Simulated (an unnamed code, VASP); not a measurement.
## WS2: VASP beside the unnamed code

POSCAR

```
WS2
1.0
    3.1835163552      0.0000000000      0.0000000000
   -1.5917581776      2.7570060369      0.0000000000
    0.0000000000      0.0000000000     16.9505778900
W S
1 2
Direct
    0.0000000000      0.0000000000      0.0000000000
    0.3333333333      0.6666666667      0.0920005100
    0.3333333333      0.6666666667      0.9079994900
```

Contents of INCAR.step1:

```
SYSTEM = WS2
PREC     = Accurate       ! precision mode
ENCUT    = 520            ! plane-wave cutoff, eV
EDIFF    = 1E-5           ! SCF threshold, eV
ISMEAR   = -1             ! smearing method
SIGMA    = 0.05           ! smearing width, eV
LREAL    = .False.        ! projectors in reciprocal space
LASPH    = .True.         ! aspherical terms in the spheres
NELM     = 80             ! most SCF steps
ALGO     = Normal         ! electronic algorithm
ISIF     = 2              ! what is computed and relaxed
LWAVE    = .True.         ! write WAVECAR
LCHARG   = .False.        ! write CHGCAR
NBANDS   = 20             ! bands
GGA      = PE             ! functional
```

File INCAR.step2:

```
SYSTEM = WS2
PREC     = Accurate       ! precision mode
ENCUT    = 520            ! plane-wave cutoff, eV
EDIFF    = 1E-6           ! SCF threshold, eV
ISMEAR   = -1             ! smearing method
SIGMA    = 0.05           ! smearing width, eV
LREAL    = .False.        ! projectors in reciprocal space
LASPH    = .True.         ! aspherical terms in the spheres
NELM     = 80             ! most SCF steps
ALGO     = Normal         ! electronic algorithm
ISIF     = 2              ! what is computed and relaxed
LWAVE    = .False.        ! write WAVECAR
LCHARG   = .False.        ! write CHGCAR
GGA      = PE             ! functional
LHFCALC  = .True.         ! exact exchange
AEXX     = 0.25           ! exact-exchange fraction
PRECFOCK = Normal       
NBANDS   = 20             ! bands
ISTART   = 1
```

The input KPOINTS:

```
regular mesh
0
Gamma
  5 5 1
  0 0 0
```

Contents of input.yaml:

```yaml
crystal:
  lattice:
    - [3.1835163552, 0.0, 0.0]
    - [-1.5917581776, 2.7570060369, 0.0]
    - [0.0, 0.0, 16.95057789]
  atoms:
    - { symbol: W, position: [0.0, 0.0, 0.0] }
    - { symbol: S, position: [0.3333333333, 0.6666666667, 0.09200051] }
    - { symbol: S, position: [0.3333333333, 0.6666666667, 0.90799949] }
hamiltonian:
  xc: pbe0
  pseudopotentials: { kind: paw }
kpoints:
  mp_grid: { grid: [5, 5, 1] }
  band_path:
    path:
      - [[0.0, 0.0, 0.0], [0.5, 0.0, 0.0], [0.3333333333, 0.3333333333, 0.0], [0.0, 0.0, 0.0], [0.0, 0.0, 0.5], [0.5, 0.0, 0.5], [0.3333333333, 0.3333333333, 0.5], [0.0, 0.0, 0.5]]
      - [[0.5, 0.0, 0.5], [0.5, 0.0, 0.0]]
      - [[0.3333333333, 0.3333333333, 0.0], [0.3333333333, 0.3333333333, 0.5]]
    npoints: 4
scf:
  occupations: { method: fermi_dirac, width: 0.05 }
  n_extra_bands: 7
output:
  forces: true
  stress: true
  eigenvalues: true
  fatbands: false
```

Alike in both runs: functional PBE0; k mesh 5 × 5 × 1; occupations fermi-dirac, width 0.05 eV; no spin polarisation.

|  | VASP | unnamed code |
| --- | --- | --- |
| version | VASP 6.6.1 | unnamed code |
| potentials or method | VASP PAW PBE potentials, release 64 (W_sv, S) | unnamed-code PAW |
| plane-wave cutoff (eV) | 520 | 420 |
| valence electrons in the cell | 26 | 26 |
| task | single point | band structure |

|  | VASP | unnamed code | unnamed code less VASP |
| --- | --- | --- | --- |
| gap on the k mesh at the Fermi level (eV) | 3.52 | 3.48 | -0.042 |
| rms of the force components (eV/Å) | 0.125 | 0.102 | -0.0233 |

Atom by atom the forces differ by 0.023 eV/Å (rms over components).

The k mesh is coarse, so the values compare programs but aren't converged. Neither program's run includes spin-orbit coupling.

Time and hardware:

|  | VASP | unnamed code |
| --- | --- | --- |
| wall time | not given | 83 s |
| run on | 1 core | 2 threads |
| processor | AMD EPYC 7R13 (Zen 3) | Intel Xeon 6975P-C (Granite Rapids) |
| launch command | `mpirun -np 1 vasp_std > vasp.out` | `dft run input.yaml --threads 2 --pin off --max-ram 5632MiB --backend cpu --events-out ev --progress --plain --runs-dir out` |

Each time is that of a single run on a shared host, so it is rough. A time includes anything else that the run computed. The unnamed code was a development build. These times show the scale of the cost.
